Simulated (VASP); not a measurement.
Set up this calculation in VASP 6.6.1, as the native input.

* Task: single point
* Functional: HSE06
* Potentials or basis: VASP PAW PBE potentials, release 64 (Cs_sv, Cl)
* Cutoff: 400 eV
* k mesh: 4 × 4 × 4
* Occupations: gaussian, width 0.01 eV
* Spin: no spin polarisation
* Dipole correction: no
* Grid for exact exchange (PRECFOCK): Normal
* Further INCAR settings: ALGO = Normal; EDIFF = 1e-06; NBANDS = 15
* Share of exact exchange: 0.25
* Screening parameter: 0.2079 1/Å

CsCl:

```xyz
2
Lattice="0.0000 3.7662 4.1279 3.7662 0.0000 4.1279 3.7662 3.7662 0.0000" Properties=species:S:1:pos:R:3 pbc="T T T"
Cs    0.0000    0.0000    0.0000
Cl    1.8831    1.8831    2.0640
```

This cell differs from its parent crystal: epitaxial xy strain -3.6%.

These files were run (other wordings do the same):

POSCAR

```
CsCl
1.0
    0.0000000000      3.7662089423      4.1279019872
    3.7662089423      0.0000000000      4.1279019872
    3.7662089423      3.7662089423      0.0000000000
Cs Cl
1 1
Direct
    0.0000000000      0.0000000000      0.0000000000
    0.2500000000      0.2500000000      0.2500000000
```

INCAR.step1

```
ALGO = Normal ; EDIFF = 1E-5
ENCUT = 400 ; GGA = PE
GGA_COMPAT = F ; ISIF = 2
ISMEAR = 0 ; LASPH = T
LREAL = F ; LWAVE = T
NBANDS = 15 ; NELM = 120
PREC = Accurate ; SIGMA = 0.01
```

INCAR.step2

```
ALGO = Normal ; EDIFF = 1E-6
ENCUT = 400 ; GGA = PE
GGA_COMPAT = F ; HFSCREEN = 0.2079
ISIF = 2 ; ISMEAR = 0
ISTART = 1 ; LASPH = T
LCHARG = T ; LELF = T
LHFCALC = T ; LREAL = F
LVHAR = T ; LWAVE = F
NBANDS = 15 ; NELM = 120
PREC = Accurate ; PRECFOCK = Normal
SIGMA = 0.01
```

KPOINTS

```
k-points
0
Gamma
  4 4 4
```

Potentials or basis: VASP PAW PBE potentials, release 64 (Cs_sv, Cl).

Launch:

```sh
$ cat potpaw_PBE.64/Cs_sv/POTCAR potpaw_PBE.64/Cl/POTCAR > POTCAR
$ cp INCAR.step1 INCAR
$ mpirun -np 1 vasp_std > vasp.out
$ cp INCAR.step2 INCAR
$ mpirun -np 1 vasp_std > vasp.out
```

Results of the run:

```
Pressure               : 0.0 GPa
Band gap on the k mesh : 5.52 eV (least direct gap 5.77 eV)
```

Caveat: the cell differs from its parent crystal (epitaxial xy strain -3.6%); the PAW data sets were made with another functional, which shifts forces and pressure a little; spin-orbit coupling is left out, which moves the levels of the heavy elements.

Wall time 34 min on 1 thread of AMD EPYC 7R13 (shared host), peak memory 0.29 GiB.
